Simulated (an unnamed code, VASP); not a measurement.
**WSe2: VASP beside the unnamed code**

File POSCAR:

```
WSe2
1.0
    3.3179375931      0.0000000000      0.0000000000
   -1.6589687966      2.8734182438      0.0000000000
    0.0000000000      0.0000000000     16.6581424200
W Se
1 2
Direct
    0.0000000000      0.0000000000      0.0000000000
    0.3431903232      0.6863806464      0.1027373042
    0.3333333333      0.6666666667      0.9002134800
```

The input INCAR.step1:

```
PREC     = Accurate       # precision mode
ENCUT    = 520            # plane-wave cutoff, eV
ISMEAR   = 0              # smearing method
SIGMA    = 0.05           # smearing width, eV
LREAL    = F              # projectors in reciprocal space
LASPH    = T              # aspherical terms in the spheres
NELM     = 60             # most SCF steps
NBANDS   = 20             # bands
GGA      = PE             # functional
ALGO     = Normal         # electronic algorithm
EDIFF    = 1E-4           # SCF threshold, eV
LWAVE    = T              # write WAVECAR
LCHARG   = F              # write CHGCAR
```

The input INCAR.step2:

```
PREC     = Accurate       # precision mode
ENCUT    = 520            # plane-wave cutoff, eV
EDIFF    = 1E-6           # SCF threshold, eV
ISMEAR   = 0              # smearing method
SIGMA    = 0.05           # smearing width, eV
LREAL    = F              # projectors in reciprocal space
LASPH    = T              # aspherical terms in the spheres
NELM     = 60             # most SCF steps
ALGO     = Normal         # electronic algorithm
ISIF     = 2              # what is computed and relaxed
LWAVE    = F              # write WAVECAR
LCHARG   = F              # write CHGCAR
METAGGA  = R2SCAN         # meta-GGA
LMIXTAU  = T            
NBANDS   = 20             # bands
ISTART   = 1
```

File KPOINTS:

```
regular mesh
0
Gamma
  12 12 2
```

Input for the unnamed code:

```yaml
crystal:
  lattice:
    - [3.3179375931, 0.0, 0.0]
    - [-1.6589687966, 2.8734182438, 0.0]
    - [0.0, 0.0, 16.65814242]
  atoms:
    - { symbol: W, position: [0.0, 0.0, 0.0] }
    - { symbol: Se, position: [0.3431903232, 0.6863806464, 0.1027373042] }
    - { symbol: Se, position: [0.3333333333, 0.6666666667, 0.90021348] }
basis:
  ecutwfc: 500
kpoints:
  mp_grid: { grid: [12, 12, 2] }
hamiltonian:
  xc: r2scan
scf:
  occupations: { method: gaussian, width: 0.05 }
output:
  forces: true
  stress: true
  eigenvalues: true
```

Alike in both runs: task single point; functional r2SCAN; k mesh 12 × 12 × 2; occupations gaussian, width 0.05 eV; no spin polarisation.

|  | VASP | unnamed code |
| --- | --- | --- |
| version | VASP 6.6.1 | unnamed code |
| potentials or method | VASP PAW PBE potentials, release 64 (W_sv, Se) | scalar-relativistic, plane waves, PAW |
| plane-wave cutoff (eV) | 520 | 500 |
| valence electrons in the cell | 26 | 46 |

|  | VASP | unnamed code | unnamed code less VASP |
| --- | --- | --- | --- |
| gap on the k mesh at the Fermi level (eV) | 1.68 | 1.68 | +0.002 |
| least direct gap on the mesh (eV) | 1.68 | 1.68 | +0.002 |
| rms of the force components (eV/Å) | 0.395 | 0.404 | +0.0090 |

VASP's potentials were made for PBE, not for r2SCAN. Atom by atom the forces differ by 0.019 eV/Å (rms over components). VASP's potentials hold 26 valence electrons a cell and the unnamed code's 46, so a difference there can come from the potentials and not from the codes.

Neither program's run includes spin-orbit coupling.

How long it took:

- unnamed code: 9.4 s of wall time on 2 threads of an AMD EPYC 9R45 (Zen 5), started by `dft run input.yaml --threads 2 --pin off --max-ram 5120MiB --backend cpu --events-out ev --progress --plain --runs-dir out`.

Each run was timed once on a shared host, so it is rough. A time includes anything else that the run computed. The unnamed code was a development build. These times show the scale of the cost.
